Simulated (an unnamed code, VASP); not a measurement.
# One calculation of SiO2, two programs

The input INCAR:

```
  PREC = Accurate
  ENCUT = 600
  EDIFF = 1E-6
  ISMEAR = 0
  SIGMA = 0.1
  LREAL = False
  LASPH = True
  NELM = 60
  ALGO = Normal
  ISIF = 3
  LWAVE = False
  LCHARG = False
  GGA = PE
  IBRION = 2
  NSW = 80
  EDIFFG = -0.025
```

Contents of KPOINTS:

```
regular mesh
0
Gamma
  4 4 4
```

Contents of POSCAR:

```
SiO2
1.0
    1.7684607001     -1.6941022292     -4.2584996075
    1.7514708919     -1.8692253992      4.3239528727
   -3.5234878286     -3.5668838650      0.0795178295
Si O
4 8
Direct
    0.9843176087     -0.0274059253      1.0391269608
    0.4665913678      0.5325399457      0.4650998923
    0.4558975801     -0.0094933492      0.7772219240
    0.0356451182      0.5794731614      0.2645052300
    0.1502321252      0.7414840572      0.0186850337
    0.7253854654      0.2743523106      0.4876184963
    0.3229605465      0.2032896190      0.7114337884
    0.7687456230      0.7008531363      0.2208651731
    0.7335225339      0.8181475062      0.7441243738
    0.2518977903      0.3038699900      0.2511091485
    0.2972949288      0.6729880633      0.5166360874
    0.8075093121      0.2099014848      1.0035738917
```

Input for the unnamed code:

```yaml
crystal:
  lattice:
    - [1.7684607001, -1.6941022292, -4.2584996075]
    - [1.7514708919, -1.8692253992, 4.3239528727]
    - [-3.5234878286, -3.566883865, 0.0795178295]
  atoms:
    - { symbol: Si, position: [0.9843176087, -0.0274059253, 1.0391269608] }
    - { symbol: Si, position: [0.4665913678, 0.5325399457, 0.4650998923] }
    - { symbol: Si, position: [0.4558975801, -0.0094933492, 0.777221924] }
    - { symbol: Si, position: [0.0356451182, 0.5794731614, 0.26450523] }
    - { symbol: O, position: [0.1502321252, 0.7414840572, 0.0186850337] }
    - { symbol: O, position: [0.7253854654, 0.2743523106, 0.4876184963] }
    - { symbol: O, position: [0.3229605465, 0.203289619, 0.7114337884] }
    - { symbol: O, position: [0.768745623, 0.7008531363, 0.2208651731] }
    - { symbol: O, position: [0.7335225339, 0.8181475062, 0.7441243738] }
    - { symbol: O, position: [0.2518977903, 0.30386999, 0.2511091485] }
    - { symbol: O, position: [0.2972949288, 0.6729880633, 0.5166360874] }
    - { symbol: O, position: [0.8075093121, 0.2099014848, 1.0035738917] }
basis:
  ecutwfc: 420
kpoints:
  mp_grid: { grid: [4, 4, 4] }
hamiltonian:
  xc: pbe
scf:
  occupations: { method: gaussian, width: 0.1 }
  lower_state_search: "off"
output:
  forces: true
  stress: true
  eigenvalues: true
relax:
  adjacent_minimum: "off"
  f_tol: 0.025
  max_steps: 60
  cell: { stress_tol: 0.25 }
```

Change from the starting cell: cell x2, atoms moved at random (sigma 0.15 Å) and cell strained at random (1.5 %), then relaxed without symmetry.

Alike in both runs: task relaxation of cell and atoms; functional PBE; k mesh 4 × 4 × 4; occupations gaussian, width 0.1 eV; no spin polarisation.

|  | VASP | unnamed code |
| --- | --- | --- |
| version | VASP 6.6.1 | unnamed code |
| potentials or method | VASP PAW PBE potentials, release 64 (Si, O), cutoff 600 eV | scalar-relativistic, plane waves, PAW |
| valence electrons in the cell | 64 | 64 |

The unnamed code gave:

| Quantity | Value |
| --- | --- |
| gap on the k mesh at the Fermi level, each at its own relaxed structure (eV) | 5.82 |
| relaxed volume (Å³/atom) | 8.83 |
| relaxed cell length with the largest relative difference (Å) | 4.987 |

**Question.** Estimate VASP's values.

**Answer.** gap on the k mesh at the Fermi level, each at its own relaxed structure (eV): 5.82; relaxed volume (Å³/atom): 8.82; relaxed cell length with the largest relative difference (Å): 4.983.

Cost of the runs:

|  | unnamed code | VASP |
| --- | --- | --- |
| wall time | 107 s | not given |
| run on | 1 thread | 1 core |
| processor | Intel Xeon Platinum 8259CL (Skylake/Cascade Lake) | Intel Xeon Platinum 8375C (Ice Lake) |
| launch command | `dft run input.yaml --threads 1 --pin off --max-ram 2560MiB --backend cpu --events-out ev --progress --plain --runs-dir out` | `mpirun -np 1 vasp_std > vasp.out` |

Each run was timed once on a shared host, so it is rough. The unnamed code's time covers its whole relaxation, of 6 steps. The unnamed code was a development build.
